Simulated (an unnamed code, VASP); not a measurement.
One calculation of SiC3, two programs

The input INCAR:

```
SYSTEM = SiC3
PREC = Accurate
ENCUT = 600
EDIFF = 1E-7
ISMEAR = 0
SIGMA = 0.01
LREAL = .False.
LASPH = .True.
NELM = 60
ALGO = Normal
ISIF = 3
LWAVE = .False.
LCHARG = .False.
GGA = PE
IBRION = 2
NSW = 80
EDIFFG = -0.001
```

File KPOINTS:

```
regular mesh
0
Gamma
  6 6 6
  0 0 0
```

File POSCAR:

```
SiC3
1.0
    2.8158357301      1.6257235168      3.3279791258
   -2.8158357301      1.6257235168      3.3279791258
    0.0000000000     -3.2514470335      3.3279791258
Si C
2 6
Direct
    0.6230388063      0.6230388063      0.6230388063
    0.3769611937      0.3769611937      0.3769611937
    0.7091980701      0.1459817851      0.1459817851
    0.8540182149      0.2908019299      0.8540182149
    0.1459817851      0.7091980701      0.1459817851
    0.2908019299      0.8540182149      0.8540182149
    0.1459817851      0.1459817851      0.7091980701
    0.8540182149      0.8540182149      0.2908019299
```

Input for the unnamed code:

```yaml
crystal:
  lattice:
    - [2.8158357301, 1.6257235168, 3.3279791258]
    - [-2.8158357301, 1.6257235168, 3.3279791258]
    - [0.0, -3.2514470335, 3.3279791258]
  atoms:
    - { symbol: Si, position: [0.6230388063, 0.6230388063, 0.6230388063] }
    - { symbol: Si, position: [0.3769611937, 0.3769611937, 0.3769611937] }
    - { symbol: C, position: [0.7091980701, 0.1459817851, 0.1459817851] }
    - { symbol: C, position: [0.8540182149, 0.2908019299, 0.8540182149] }
    - { symbol: C, position: [0.1459817851, 0.7091980701, 0.1459817851] }
    - { symbol: C, position: [0.2908019299, 0.8540182149, 0.8540182149] }
    - { symbol: C, position: [0.1459817851, 0.1459817851, 0.7091980701] }
    - { symbol: C, position: [0.8540182149, 0.8540182149, 0.2908019299] }
basis:
  ecutwfc: 420
kpoints:
  mp_grid: { grid: [6, 6, 6] }
hamiltonian:
  xc: pbe
scf:
  occupations: { method: fixed }
output:
  forces: true
  stress: true
  eigenvalues: true
relax:
  adjacent_minimum: "off"
  f_tol: 0.001
  max_steps: 60
  cell: { stress_tol: 0.01 }
```

Alike in both runs: task relaxation of cell and atoms; functional PBE; k mesh 6 × 6 × 6; no spin polarisation.

|  | VASP | unnamed code |
| --- | --- | --- |
| version | VASP 6.6.1 | unnamed code |
| potentials or method | VASP PAW PBE potentials, release 64 (Si, C) | scalar-relativistic, plane waves, PAW |
| plane-wave cutoff (eV) | 600 | 420 |
| occupations | gaussian, width 0.01 eV | fixed |
| valence electrons in the cell | 32 | 32 |

|  | VASP | unnamed code | unnamed code less VASP |
| --- | --- | --- | --- |
| gap on the k mesh at the Fermi level, each at its own relaxed structure (eV) | 0.88 | 0.89 | +0.011 |
| relaxed volume (Å³/atom) | 11.40 | 11.42 | +0.028 |
| relaxed length of the cell vector where the two differ most in proportion (Å) | 4.647 | 4.652 | +0.0055 |

How long it took:

- unnamed code: 7.9 s of wall time on 3 threads of an Arm Neoverse V2, started by `dft run input.yaml --threads 3 --pin off --max-ram 7680MiB --backend cpu --events-out ev --progress --plain --runs-dir out`.

Each time is that of a single run on a host shared with other jobs, which can slow it. The unnamed code's time covers its whole relaxation, of 6 steps. The unnamed code was a development build.
